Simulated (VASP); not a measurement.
# KTaO3 (Pm-3m) in VASP: a series of runs

KTaO3 is run at these levels: r2SCAN; tasks: single point.

Everything below comes from runs of VASP 6.6.1. Logs are shortened: lines on timing, memory, paths and dates and some standing lists are left out, and cuts for length are marked.

### Step 1. The cell of the first run

The structure is cubic, space group Pm-3m (No. 221). The conventional cell has a = 3.990 Å, b = 3.990 Å, c = 3.990 Å, α = 90.00°, β = 90.00°, γ = 90.00°. Within 3.7 Å of K (site symmetry m-3m) lie 12 O at 2.82 Å and 8 Ta at 3.46 Å. Within 2.6 Å of Ta (site symmetry m-3m) lie 6 O at 2.00 Å. Within 2.6 Å of O (site symmetry 4/mmm) lie 2 Ta at 2.00 Å.

### Step 2. Single point, r2SCAN

File POSCAR:

```
KTaO3
1.0
    3.9901692040      0.0000000000      0.0000000000
    0.0000000000      3.9901692040      0.0000000000
    0.0000000000      0.0000000000      3.9901692040
K Ta O
1 1 3
Direct
    0.0000000000      0.0000000000      0.0000000000
    0.5000000000      0.5000000000      0.5000000000
    0.0000000000      0.5000000000      0.5000000000
    0.5000000000      0.5000000000      0.0000000000
    0.5000000000      0.0000000000      0.5000000000
```

File INCAR.step1:

```
SYSTEM = KTaO3
PREC     = Accurate       ! precision mode
ENCUT    = 520            ! plane-wave cutoff, eV
ISMEAR   = 0              ! smearing method
SIGMA    = 0.05           ! smearing width, eV
LREAL    = .FALSE.        ! projectors in reciprocal space
LASPH    = .TRUE.         ! aspherical terms in the spheres
NELM     = 100            ! most SCF steps
NBANDS   = 27             ! bands
GGA      = PE             ! functional
ALGO     = Normal         ! electronic algorithm
EDIFF    = 1E-4           ! SCF threshold, eV
LWAVE    = .TRUE.         ! write WAVECAR
LCHARG   = .FALSE.        ! write CHGCAR
```

File INCAR.step2:

```
SYSTEM = KTaO3
PREC     = Accurate       ! precision mode
ENCUT    = 520            ! plane-wave cutoff, eV
EDIFF    = 1E-7           ! SCF threshold, eV
ISMEAR   = 0              ! smearing method
SIGMA    = 0.05           ! smearing width, eV
LREAL    = .FALSE.        ! projectors in reciprocal space
LASPH    = .TRUE.         ! aspherical terms in the spheres
NELM     = 100            ! most SCF steps
ALGO     = Normal         ! electronic algorithm
ISIF     = 2              ! what is computed and relaxed
LWAVE    = .FALSE.        ! write WAVECAR
LCHARG   = .FALSE.        ! write CHGCAR
METAGGA  = R2SCAN         ! meta-GGA
LMIXTAU  = .TRUE.       
NBANDS   = 27             ! bands
ISTART   = 1
```

File KPOINTS:

```
Automatic mesh
0
G
  6 6 6
  0 0 0
```

Potentials or basis: VASP PAW PBE potentials, release 64 (K_sv, Ta_pv, O).

Command:

```console
cat potpaw_PBE.64/K_sv/POTCAR potpaw_PBE.64/Ta_pv/POTCAR potpaw_PBE.64/O/POTCAR > POTCAR
cp INCAR.step1 INCAR
mpirun -np 1 vasp_std > vasp.out
cp INCAR.step2 INCAR
mpirun -np 1 vasp_std > vasp.out
```

OUTCAR:

```text
SYSTEM = KTaO3
   PREC = Accurate
   ENCUT = 520
   EDIFF = 1E-7
   ISMEAR = 0
   LREAL = .FALSE.
   LASPH = .TRUE.
   NELM = 100
   ISIF = 2
   METAGGA = R2SCAN
   ISTART = 1

 ion  position               nearest neighbor table
   1  0.000  0.000  0.000-   3 2.82   4 2.82   5 2.82   3 2.82   5 2.82   3 2.82   4 2.82   3 2.82
                             4 2.82   5 2.82   5 2.82   4 2.82   2 3.46   2 3.46   2 3.46   2 3.46
   2  0.500  0.500  0.500-   3 2.00   4 2.00   5 2.00   4 2.00   5 2.00   3 2.00   1 3.46   1 3.46
                             1 3.46   1 3.46   1 3.46   1 3.46   1 3.46   1 3.46
   3  0.000  0.500  0.500-   2 2.00   2 2.00   1 2.82   1 2.82   1 2.82   1 2.82
   4  0.500  0.500  0.000-   2 2.00   2 2.00   1 2.82   1 2.82   1 2.82   1 2.82
   5  0.500  0.000  0.500-   2 2.00   2 2.00   1 2.82   1 2.82   1 2.82   1 2.82

  LATTYP: Found a simple cubic cell.
 ALAT       =     3.9901692040

  Lattice vectors:

 A1 = (   3.9901692040,   0.0000000000,   0.0000000000)
 A2 = (   0.0000000000,   3.9901692040,   0.0000000000)
 A3 = (   0.0000000000,   0.0000000000,   3.9901692040)

Analysis of symmetry for initial positions (statically):
=====================================================================
 Subroutine PRICEL returns:
 Original cell was already a primitive cell.

 Routine SETGRP: Setting up the symmetry group for a
 simple cubic supercell.

 Subroutine GETGRP returns: Found 48 space group operations
 (whereof 48 operations were pure point group operations)
 out of a pool of 48 trial point group operations.

The static configuration has the point symmetry O_h .

Analysis of symmetry for dynamics (positions and initial velocities):
=====================================================================
 Subroutine PRICEL returns:
 Original cell was already a primitive cell.

 Routine SETGRP: Setting up the symmetry group for a
 simple cubic supercell.

 Subroutine GETGRP returns: Found 48 space group operations
 (whereof 48 operations were pure point group operations)
 out of a pool of 48 trial point group operations.

The dynamic configuration has the point symmetry O_h .

 Subroutine INISYM returns: Found 48 space group operations
 (whereof 48 operations are pure point group operations),
 and found     1 'primitive' translations

----------------------------------------------------------------------------------------

                                     Primitive cell

  volume of cell :      63.5293

  direct lattice vectors                    reciprocal lattice vectors
     3.990169204  0.000000000  0.000000000     0.250615939  0.000000000  0.000000000
     0.000000000  3.990169204  0.000000000     0.000000000  0.250615939  0.000000000
     0.000000000  0.000000000  3.990169204     0.000000000  0.000000000  0.250615939

  length of vectors
     3.990169204  3.990169204  3.990169204     0.250615939  0.250615939  0.250615939

  position of ions in fractional coordinates (direct lattice)
     0.000000000  0.000000000  0.000000000
     0.500000000  0.500000000  0.500000000
     0.000000000  0.500000000  0.500000000
     0.500000000  0.500000000  0.000000000
     0.500000000  0.000000000  0.500000000

  ion indices of the primitive-cell ions
   primitive index   ion index
                 1           1
                 2           2
                 3           3
                 4           4
                 5           5

----------------------------------------------------------------------------------------

 KPOINTS: Automatic mesh

Automatic generation of k-mesh.
 Grid dimensions read from file:
 generate k-points for:    6    6    6

 Generating k-lattice:

  Cartesian coordinates                     Fractional coordinates (reciprocal lattice)
     0.041769323  0.000000000  0.000000000     0.166666667  0.000000000  0.000000000
     0.000000000  0.041769323  0.000000000     0.000000000  0.166666667  0.000000000
     0.000000000  0.000000000  0.041769323     0.000000000  0.000000000  0.166666667

  Length of vectors
[... 57 lines left out ...]
      5     -17.0283      2.00000
      6     -16.4523      2.00000
[... 19 lines left out ...]
     26      11.1486      0.00000
     27      12.0094      0.00000

 k-point     4 :       0.5000    0.0000    0.0000
  band No.  band energies     occupation
      1     -33.9763      2.00000
      2     -33.8727      2.00000
      3     -33.8727      2.00000
      4     -27.0137      2.00000
      5     -17.0330      2.00000
      6     -16.4464      2.00000
[... 19 lines left out ...]
     26      11.5545      0.00000
     27      12.6404      0.00000

 k-point     5 :       0.1667    0.1667    0.0000
  band No.  band energies     occupation
      1     -33.9009      2.00000
      2     -33.9003      2.00000
      3     -33.8745      2.00000
      4     -27.0280      2.00000
      5     -16.9697      2.00000
      6     -16.3593      2.00000
[... 19 lines left out ...]
     26      10.7295      0.00000
     27      10.8182      0.00000

 k-point     6 :       0.3333    0.1667    0.0000
  band No.  band energies     occupation
      1     -33.9505      2.00000
      2     -33.8987      2.00000
      3     -33.8727      2.00000
      4     -27.0161      2.00000
      5     -16.8975      2.00000
      6     -16.3207      2.00000
[... 324 lines left out ...]
      1     -33.9458      2.00000
      2     -33.9452      2.00000
      3     -33.9452      2.00000
      4     -26.9962      2.00000
      5     -16.0341      2.00000
      6     -15.7882      2.00000
[... 19 lines left out ...]
     26      13.2014      0.00000
     27      13.2082      0.00000

 k-point    18 :       0.5000    0.3333    0.3333
  band No.  band energies     occupation
      1     -33.9698      2.00000
      2     -33.9446      2.00000
      3     -33.9443      2.00000
      4     -26.9924      2.00000
      5     -15.9486      2.00000
      6     -15.7735      2.00000
[... 19 lines left out ...]
     26      13.1772      0.00000
     27      13.3774      0.00000

 k-point    19 :       0.5000    0.5000    0.3333
  band No.  band energies     occupation
      1     -33.9688      2.00000
      2     -33.9688      2.00000
      3     -33.9435      2.00000
      4     -26.9888      2.00000
      5     -15.8443      2.00000
      6     -15.5358      2.00000
[... 19 lines left out ...]
     26      12.4888      0.00000
     27      13.4819      0.00000

 k-point    20 :       0.5000    0.5000    0.5000
  band No.  band energies     occupation
      1     -33.9678      2.00000
      2     -33.9678      2.00000
      3     -33.9678      2.00000
      4     -26.9851      2.00000
      5     -15.5168      2.00000
      6     -15.5168      2.00000
[... 19 lines left out ...]
     26      12.7595      0.00000
     27      13.2669      0.00000

------------------------ aborting loop because EDIFF is reached ----------------------------------------

  FORCE on cell =-STRESS in cart. coord.  units (eV):
  Direction    XX          YY          ZZ          XY          YZ          ZX
  --------------------------------------------------------------------------------------
  -------------------------------------------------------------------------------------
  Total        0.3632367      0.3632367      0.3632367     -0.0000000      0.0000000     -0.0000000
  in kB        9.1606504      9.1606504      9.1606504     -0.0000000      0.0000000     -0.0000000
  external PRESSURE =       9.1606504 kB  Pullay stress =       0.0000000 kB

 VOLUME and BASIS-vectors are now :
 -----------------------------------------------------------------------------
  energy-cutoff  :      520.00
  volume of cell :       63.53
      direct lattice vectors                 reciprocal lattice vectors
     3.990169204  0.000000000  0.000000000     0.250615939  0.000000000  0.000000000
     0.000000000  3.990169204  0.000000000     0.000000000  0.250615939  0.000000000
     0.000000000  0.000000000  3.990169204     0.000000000  0.000000000  0.250615939

 POSITION                                       TOTAL-FORCE (eV/Angst)
 -----------------------------------------------------------------------------------
      0.00000      0.00000      0.00000         0.000000      0.000000      0.000000
      1.99508      1.99508      1.99508         0.000000      0.000000      0.000000
      0.00000      1.99508      1.99508         0.000000      0.000000      0.000000
      1.99508      1.99508      0.00000         0.000000      0.000000      0.000000
      1.99508      0.00000      1.99508         0.000000      0.000000      0.000000
 -----------------------------------------------------------------------------------
    total drift:                                0.000000      0.000000     -0.000000

  FREE ENERGIE OF THE ION-ELECTRON SYSTEM (eV)
  ---------------------------------------------------
  free  energy   TOTEN  =       -87.1625106195 eV

  energy  without entropy=      -87.1625106195  energy(sigma->0) =      -87.16251062
```

Wall time 87 s (1 thread of Intel Xeon Platinum 8488C (Sapphire Rapids), shared host); peak memory 0.19 GiB.

Results:

| Quantity | Value |
| --- | --- |
| Free energy | -87.1625 eV |
| Pressure | 0.9 GPa |
| Band gap on the k mesh | 2.59 eV (least direct gap 3.25 eV) |

Caveat: the PAW data sets were made with another functional, which shifts forces and pressure a little; spin-orbit coupling is left out, which moves the levels of the heavy elements. A k mesh can miss the band edges.

### Step 3. Single point, r2SCAN (12.96 Å³/atom)

This run uses another cell than the first one, of 12.96 Å³/atom.

Changes to POSCAR since step 2:

```diff
@@ -2,5 +2,5 @@
 1.0
-    3.9901692040      0.0000000000      0.0000000000
-    0.0000000000      3.9901692040      0.0000000000
-    0.0000000000      0.0000000000      3.9901692040
+    4.0165949357      0.0000000000      0.0000000000
+    0.0000000000      4.0165949357      0.0000000000
+    0.0000000000      0.0000000000      4.0165949357
 K Ta O
```

File INCAR.step1:

```
SYSTEM = KTaO3
ALGO = Normal
EDIFF = 1E-4
ENCUT = 520
GGA = PE
ISMEAR = 0
LASPH = .True.
LCHARG = .False.
LREAL = .False.
LWAVE = .True.
NBANDS = 27
NELM = 100
PREC = Accurate
SIGMA = 0.05
```

File INCAR.step2:

```
SYSTEM = KTaO3
ALGO = Normal
EDIFF = 1E-6
ENCUT = 520
ISIF = 2
ISMEAR = 0
ISTART = 1
LASPH = .True.
LCHARG = .True.
LELF = .True.
LMIXTAU = .True.
LREAL = .False.
LVHAR = .True.
LWAVE = .False.
METAGGA = R2SCAN
NBANDS = 27
NELM = 100
PREC = Accurate
SIGMA = 0.05
```

File KPOINTS:

```
k-points
0
Gamma
  6 6 6
  0 0 0
```

Potentials or basis: VASP PAW PBE potentials, release 64 (K_sv, Ta_pv, O).

Command:

```console
cat potpaw_PBE.64/K_sv/POTCAR potpaw_PBE.64/Ta_pv/POTCAR potpaw_PBE.64/O/POTCAR > POTCAR
cp INCAR.step1 INCAR
mpirun -np 1 vasp_std > vasp.out
cp INCAR.step2 INCAR
mpirun -np 1 vasp_std > vasp.out
```

Run time: 91 s. Hardware: 1 thread of Intel Xeon Platinum 8488C (Sapphire Rapids), shared host; peak memory 0.19 GiB.

Results (log left out):

```yaml
Free_energy: -87.1551 eV
Pressure: -3.1 GPa
Band_gap_on_the_k_mesh: 2.54 eV (least direct gap 3.20 eV)
```

Levels at points of the mesh, in eV from the valence-band top:
| k point | band 15 | band 16 | band 17 | band 18 | band 19 | band 20 | band 21 | band 22 | band 23 | band 24 |
| --- | --- | --- | --- | --- | --- | --- | --- | --- | --- | --- |
| (0.00, 0.00, 0.00) | -1.06 | -1.06 | -0.66 | -0.66 | -0.66 | 2.54 | 2.54 | 2.54 | 6.82 | 6.82 |
| (0.50, 0.00, 0.00) | -2.39 | -2.11 | -1.49 | -0.88 | -0.88 | 2.69 | 5.29 | 5.29 | 6.85 | 8.81 |
| (0.50, 0.50, 0.00) | -2.75 | -1.78 | -1.44 | -1.44 | -0.04 | 5.32 | 5.32 | 6.59 | 7.83 | 10.73 |
| (0.50, 0.50, 0.50) | -3.89 | -3.89 | 0.00 | 0.00 | 0.00 | 6.72 | 6.72 | 6.72 | 9.60 | 9.60 |

Caveat: the cell stands under tension; the PAW data sets were made with another functional, which shifts forces and pressure a little; spin-orbit coupling is left out, which moves the levels of the heavy elements. A k mesh can miss the band edges.

### Step 4. Single point, r2SCAN (13.21 Å³/atom)

This run uses another cell than the first one, of 13.21 Å³/atom.

Changes to POSCAR since step 3:

```diff
@@ -2,5 +2,5 @@
 1.0
-    4.0165949357      0.0000000000      0.0000000000
-    0.0000000000      4.0165949357      0.0000000000
-    0.0000000000      0.0000000000      4.0165949357
+    4.0426774519      0.0000000000      0.0000000000
+    0.0000000000      4.0426774519      0.0000000000
+    0.0000000000      0.0000000000      4.0426774519
 K Ta O
```

File INCAR.step1:

```
ALGO     = Normal         # electronic algorithm
EDIFF    = 1E-4           # SCF threshold, eV
ENCUT    = 520            # plane-wave cutoff, eV
GGA      = PE             # functional
ISMEAR   = 0              # smearing method
LASPH    = T              # aspherical terms in the spheres
LCHARG   = F              # write CHGCAR
LREAL    = F              # projectors in reciprocal space
LWAVE    = T              # write WAVECAR
NBANDS   = 27             # bands
NELM     = 60             # most SCF steps
PREC     = Accurate       # precision mode
SIGMA    = 0.05           # smearing width, eV
```

File INCAR.step2:

```
ALGO     = Normal         # electronic algorithm
EDIFF    = 1E-6           # SCF threshold, eV
ENCUT    = 520            # plane-wave cutoff, eV
ISIF     = 2              # what is computed and relaxed
ISMEAR   = 0              # smearing method
ISTART   = 1            
LASPH    = T              # aspherical terms in the spheres
LCHARG   = T              # write CHGCAR
LELF     = T              # ELF
LMIXTAU  = T            
LREAL    = F              # projectors in reciprocal space
LVHAR    = T            
LWAVE    = F              # write WAVECAR
METAGGA  = R2SCAN         # meta-GGA
NBANDS   = 27             # bands
NELM     = 60             # most SCF steps
PREC     = Accurate       # precision mode
SIGMA    = 0.05           # smearing width, eV
```

File KPOINTS:

```
k-points
0
Gamma
  6 6 6
```

Command:

```console
cat potpaw_PBE.64/K_sv/POTCAR potpaw_PBE.64/Ta_pv/POTCAR potpaw_PBE.64/O/POTCAR > POTCAR
cp INCAR.step1 INCAR
mpirun -np 1 vasp_std > vasp.out
cp INCAR.step2 INCAR
mpirun -np 1 vasp_std > vasp.out
```

It took 95 s on 1 thread of Intel Xeon Platinum 8488C (Sapphire Rapids), shared host; peak memory 0.19 GiB.

Results (log left out):

```
Free energy            : -87.1173 eV
Pressure               : -6.8 GPa
Band gap on the k mesh : 2.49 eV (least direct gap 3.16 eV)
```

Levels at points of the mesh, in eV from the valence-band top:
```tsv
k point	band 16	band 17	band 18	band 19	band 20	band 21	band 22	band 23
(0.00, 0.00, 0.00)	-1.03	-0.66	-0.66	-0.66	2.49	2.49	2.49	6.60
(0.50, 0.00, 0.00)	-2.07	-1.45	-0.88	-0.88	2.63	5.15	5.15	6.62
(0.50, 0.50, 0.00)	-1.81	-1.42	-1.42	-0.04	5.18	5.18	6.42	7.57
(0.50, 0.50, 0.50)	-3.83	0.00	0.00	0.00	6.54	6.54	6.54	9.54
```

Caveat: the cell stands under tension; the PAW data sets were made with another functional, which shifts forces and pressure a little; spin-orbit coupling is left out, which moves the levels of the heavy elements.

### Step 5. Single point, r2SCAN (13.60 Å³/atom)

This run uses another cell than the first one, of 13.60 Å³/atom.

Changes to POSCAR since step 4:

```diff
@@ -2,5 +2,5 @@
 1.0
-    4.0426774519      0.0000000000      0.0000000000
-    0.0000000000      4.0426774519      0.0000000000
-    0.0000000000      0.0000000000      4.0426774519
+    4.0811814593      0.0000000000      0.0000000000
+    0.0000000000      4.0811814593      0.0000000000
+    0.0000000000      0.0000000000      4.0811814593
 K Ta O
```

File INCAR.step1:

```
SYSTEM = KTaO3
PREC = Accurate
ENCUT = 520
ISMEAR = 0
SIGMA = 0.05
LREAL = .False.
LASPH = .True.
NELM = 80
NBANDS = 27
GGA = PE
ALGO = Normal
EDIFF = 1E-4
LWAVE = .True.
LCHARG = .False.
```

File INCAR.step2:

```
SYSTEM = KTaO3
PREC = Accurate
ENCUT = 520
EDIFF = 1E-6
ISMEAR = 0
SIGMA = 0.05
LREAL = .False.
LASPH = .True.
NELM = 80
ALGO = Normal
ISIF = 2
LWAVE = .False.
LCHARG = .False.
METAGGA = R2SCAN
LMIXTAU = .True.
NBANDS = 27
ISTART = 1
```

File KPOINTS:

```
regular mesh
0
Gamma
  6 6 6
  0 0 0
```

Command:

```console
cat potpaw_PBE.64/K_sv/POTCAR potpaw_PBE.64/Ta_pv/POTCAR potpaw_PBE.64/O/POTCAR > POTCAR
cp INCAR.step1 INCAR
mpirun -np 1 vasp_std > vasp.out
cp INCAR.step2 INCAR
mpirun -np 1 vasp_std > vasp.out
```

It took 93 s on 1 thread of Intel Xeon Platinum 8488C (Sapphire Rapids), shared host; peak memory 0.19 GiB.

Results (log left out):

| Item | Value |
| --- | --- |
| Free energy | -87.0100 eV |
| Pressure | -11.5 GPa |
| Band gap on the k mesh | 2.42 eV (least direct gap 3.08 eV) |

Levels at points of the mesh, in eV from the valence-band top:
| k point | band 17 | band 18 | band 19 | band 20 | band 21 | band 22 |
| --- | --- | --- | --- | --- | --- | --- |
| (0.00, 0.00, 0.00) | -0.67 | -0.67 | -0.67 | 2.42 | 2.42 | 2.42 |
| (0.50, 0.00, 0.00) | -1.38 | -0.87 | -0.87 | 2.54 | 4.95 | 4.95 |
| (0.50, 0.50, 0.00) | -1.38 | -1.38 | -0.03 | 4.99 | 4.99 | 6.18 |
| (0.50, 0.50, 0.50) | 0.00 | 0.00 | 0.00 | 6.28 | 6.28 | 6.28 |

Caveat: the cell stands under tension; the PAW data sets were made with another functional, which shifts forces and pressure a little; spin-orbit coupling is left out, which moves the levels of the heavy elements. A k mesh can miss the band edges.

### Step 6. The runs side by side

| cell | gap on the mesh (eV) | pressure (GPa) |
| --- | --- | --- |
| a = 3.990 Å, 5 atoms | 2.59 | 0.9 |
| a = 4.017 Å, 5 atoms | 2.54 | -3.1 |
| a = 4.043 Å, 5 atoms | 2.49 | -6.8 |
| a = 4.081 Å, 5 atoms | 2.42 | -11.5 |

Alike in all rows: task single point; level r2SCAN; potentials or basis VASP PAW PBE potentials, release 64 (K_sv, Ta_pv, O); no spin polarisation; k mesh 6 × 6 × 6; cutoff (eV) 520; smearing gaussian 0.05 eV.

Caveats: the PAW data sets were made with another functional, which shifts forces and pressure a little; spin-orbit coupling is left out, which moves the levels of the heavy elements; the cell stands under tension (at least some runs).

Total energies depend on the potentials used, so only differences within one code and one set of settings carry meaning.
